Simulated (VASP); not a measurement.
Crystal: ErSc2Sb3.

```
Er Sc Sb
1.0
     4.96445    0.00000    0.00000
    -2.48222    4.29934    0.00000
     0.00000    0.00000    8.31221
Er Sc Sb
1 2 3
Direct
  0.00000 0.00000 0.00000
  0.33333 0.66667 0.56225
  0.66667 0.33333 0.43775
  0.33333 0.66667 0.21188
  0.66667 0.33333 0.78812
  0.00000 0.00000 0.50000
```

The cell was generated, and may not be a known phase.

| Item | Value |
| --- | --- |
| Program | VASP 6.6.1 |
| Task | relaxation of cell and atoms |
| Functional | PBE |
| Potentials or basis | VASP PAW PBE potentials, release 64 (Er_3, Sc_sv, Sb), 4f in core |
| Cutoff | 500 eV |
| k mesh | 4 × 4 × 2 |
| Occupations | gaussian, width 0.2 eV |
| Spin | no spin polarisation |

At the start: pressure -2.3 GPa; volume 29.57 Å³/atom.

**Question.** How do energy, volume and symmetry change on relaxing?

**Answer.** Over 31 steps the energy falls by 481.1 meV/atom and the volume is 26.72 Å³/atom (-9.6 %); space group P-3m1 (No. 164, to 0.1 Å) before and after.

Step by step:
| step | energy change (eV) | largest force (eV/Å) | pressure (GPa) | volume (Å³) |
| --- | --- | --- | --- | --- |
| 1 | 0.0000 | 1.3000 | -2.34 | 177.41 |
| 2 | -0.2904 | 1.5254 | 0.20 | 166.56 |
| 3 | -0.4014 | 1.9625 | 5.11 | 152.54 |
| 4 | -0.5129 | 1.9361 | 5.17 | 151.44 |
| 5 | -0.8101 | 1.7795 | 5.51 | 148.15 |
| 6 | -1.2485 | 1.4958 | 7.14 | 141.72 |
| 7 | -0.6237 | 0.8654 | 15.94 | 129.40 |
| 8 | -1.3070 | 1.1565 | 8.46 | 138.84 |
| 9 | -1.7387 | 0.6163 | 2.41 | 148.34 |
| 10 | -1.8150 | 0.3141 | -0.97 | 155.57 |
| 11 | -1.8154 | 0.3329 | -0.76 | 155.05 |
| 12 | -1.8680 | 0.2652 | -0.63 | 155.13 |
| 13 | -2.0117 | 0.0311 | -0.12 | 155.19 |
| 14 | -2.2622 | 0.6490 | 1.28 | 154.65 |
| 15 | -1.6449 | 2.6791 | 6.53 | 151.09 |
| 16 | -2.2716 | 1.1488 | 2.21 | 154.13 |
| 17 | -2.3147 | 1.2180 | 1.97 | 155.02 |
| 18 | -2.3937 | 1.4342 | 1.35 | 157.53 |
| 19 | -2.3595 | 1.7374 | 0.38 | 161.98 |
| 20 | -2.4018 | 1.5823 | 0.95 | 159.45 |
| 21 | -2.4750 | 1.4633 | 0.47 | 160.40 |
| 22 | -2.6463 | 1.0954 | -0.83 | 163.28 |
| 23 | -2.7644 | 0.3341 | -2.93 | 169.05 |
| 24 | -2.8437 | 0.3788 | -1.33 | 164.36 |
| 25 | -2.8511 | 0.4761 | -0.64 | 162.58 |
| 26 | -2.8661 | 0.3589 | -0.28 | 161.55 |
| 27 | -2.8763 | 0.1630 | 0.42 | 159.70 |
| 28 | -2.8812 | 0.1622 | 0.06 | 160.52 |
| 29 | -2.8824 | 0.1618 | -0.22 | 161.19 |
| 30 | -2.8852 | 0.1106 | -0.07 | 160.80 |
| 31 | -2.8866 | 0.0463 | 0.12 | 160.32 |

Final structure:
```cif
data_structure
_symmetry_space_group_name_H-M 'P 1'
_symmetry_Int_Tables_number 1
_cell_length_a 4.2456
_cell_length_b 4.2456
_cell_length_c 10.2697
_cell_angle_alpha 90.000
_cell_angle_beta 90.000
_cell_angle_gamma 120.000
_cell_volume 160.32
loop_
_atom_site_label
_atom_site_type_symbol
_atom_site_fract_x
_atom_site_fract_y
_atom_site_fract_z
_atom_site_occupancy
Er1 Er 0.00000 0.00000 0.00000 1
Sc1 Sc 0.33333 0.66667 0.66246 1
Sc2 Sc 0.66667 0.33333 0.33754 1
Sb1 Sb 0.33333 0.66667 0.17816 1
Sb2 Sb 0.66667 0.33333 0.82184 1
Sb3 Sb 0.00000 0.00000 0.50000 1
```

Caveat: the k points lie up to 0.43 Å⁻¹ apart in the final cell, too coarse for converged energies and pressures of a metal; a cell axis changed by over 15 % at a fixed basis, so the end point is rough; the relaxation stopped at a loose force limit of 0.08 eV/Å, so its end isn't a converged minimum.

Run time: the PBE cell relaxation behind this (6 atoms in its input) took 25 min of wall time on one MPI rank of Intel Xeon Platinum 8259CL (Skylake/Cascade Lake). Command: `mpirun -np 1 vasp_std > vasp.out`. The host was shared with other jobs, which can slow a run.
